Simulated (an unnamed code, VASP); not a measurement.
**NiO: VASP beside the unnamed code**

```
Ni O
1.0
    -2.09695   -4.19390   -2.09695
    -2.09695    0.00000   -2.09695
     2.09695    0.00000   -2.09695
Ni O
2 2
Cartesian
  0.0000 0.0000 0.0000
  0.0000 -2.0970 -2.0970
  0.0000 0.0000 -2.0970
  -2.0970 -2.0970 -2.0970
```

Alike in both runs: task single point; functional PBE; k mesh 5 × 8 × 7; occupations fermi-dirac, width 0.03 eV; collinear spin; Hubbard terms Ni d U = 2.9 eV.

|  | VASP | unnamed code |
| --- | --- | --- |
| version | VASP 6.6.1 | unnamed code |
| potentials or method | VASP PAW PBE potentials, release 64 (Ni, O) | PAW, plane waves, scalar-relativistic |
| plane-wave cutoff (eV) | 520 | 420 |
| valence electrons in the cell | 32 | 48 |

```csv
,VASP,unnamed code,unnamed code less VASP
pressure (GPa),3.3,7.7,+4.49
net moment per atom (μB),1.00,1.00,0.000
size of the moment on the site where the two differ most (μB),1.71,1.65,-0.058
```

Site moments also hang on the region over which each program counts them. The programs project onto different local orbitals, so the same U acts differently, and such runs can settle in different states. VASP's potentials hold 32 valence electrons a cell and the unnamed code's 48, so a difference there can come from the potentials and not from the codes. The unnamed code's warnings: specified occupation not kept.
